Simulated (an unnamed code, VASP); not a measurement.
## Two plane-wave programs on Ta

```xyz
2
Lattice="1.6613 -2.3422 0.0000 1.6613 2.3422 0.0000 0.0000 0.0000 4.6983" Properties=species:S:1:pos:R:3 pbc="T T T"
Ta    0.8307    1.1711    1.1746
Ta    0.8307   -1.1711    3.5237
```

Alike in both runs: functional PBE; k mesh 14 × 14 × 8; occupations gaussian, width 0.1 eV; no spin polarisation.

The unnamed code relaxed the structure, and its values are those at the end. VASP's run is a single point on that final structure, the one shown.

```csv
,VASP,unnamed code
version,VASP 6.6.1,unnamed code
potentials or method,"VASP PAW PBE potentials, release 64 (Ta_pv), cutoff 520 eV","scalar-relativistic, plane waves, PAW"
valence electrons in the cell,22,26
```

```tsv
	VASP	unnamed code	unnamed code less VASP
gap on the k mesh at the Fermi level (eV)	none	none	-
pressure (GPa)	0.1	0.0	-0.10
```

A gap of «none» marks a metal or a gap that the smearing closes. The functional is the same, so the differences come from potentials, cutoffs and numerics. VASP's potentials hold 22 valence electrons a cell and the unnamed code's 26, so a difference there can come from the potentials and not from the codes.

Spin-orbit coupling is off throughout.

Run times:

- unnamed code: 30 s of wall time on 2 threads of an Arm Neoverse V1, started by `dft run input.yaml --threads 2 --pin off --max-ram 5120MiB --backend cpu --events-out ev --progress --plain --runs-dir out`.

Each run was timed once on a host shared with other jobs, which can slow it. The unnamed code's time covers its whole relaxation, of 5 steps. The unnamed code was a development build.
